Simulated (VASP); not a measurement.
A run of VASP 6.6.1:

Contents of POSCAR:

```
Cs3Bi
1.0
    0.0000000000      4.6007182407      4.6007182407
    4.6007182407      0.0000000000      4.6007182407
    4.6007182407      4.6007182407      0.0000000000
Cs Bi
3 1
Direct
    0.2500000000      0.2500000000      0.2500000000
    0.7500000000      0.7500000000      0.7500000000
    0.5000000000      0.5000000000      0.5000000000
    0.0000000000      0.0000000000      0.0000000000
```

File INCAR.step1:

```
  ALGO = Normal
  EDIFF = 1E-4
  ENCUT = 520
  GGA = PE
  ISMEAR = 1
  LASPH = True
  LCHARG = False
  LREAL = False
  LWAVE = True
  NBANDS = 29
  NELM = 60
  PREC = Accurate
  SIGMA = 0.05
```

File INCAR.step2:

```
  ALGO = Normal
  EDIFF = 1E-6
  ENCUT = 520
  ISIF = 2
  ISMEAR = 1
  ISTART = 1
  LASPH = True
  LCHARG = False
  LMIXTAU = True
  LREAL = False
  LWAVE = False
  METAGGA = R2SCAN
  NBANDS = 29
  NELM = 60
  PREC = Accurate
  SIGMA = 0.05
```

The input KPOINTS:

```
k-points
0
Gamma
  4 4 4
```

Potentials or basis: VASP PAW PBE potentials, release 64 (Cs_sv, Bi_d).

Launch:

```console
$ cat potpaw_PBE.64/Cs_sv/POTCAR potpaw_PBE.64/Bi_d/POTCAR > POTCAR
$ cp INCAR.step1 INCAR
$ mpirun -np 1 vasp_std > vasp.out
$ cp INCAR.step2 INCAR
$ mpirun -np 1 vasp_std > vasp.out
```

Hardware: 1 thread of Intel(R) Xeon(R) 6975P-C (Granite Rapids) (shared host).

How long does it take, and how much memory?

Run time: 95 s on 1 thread of Intel(R) Xeon(R) 6975P-C (Granite Rapids) (shared host), peak memory 0.37 GiB. Counts: k points 8.
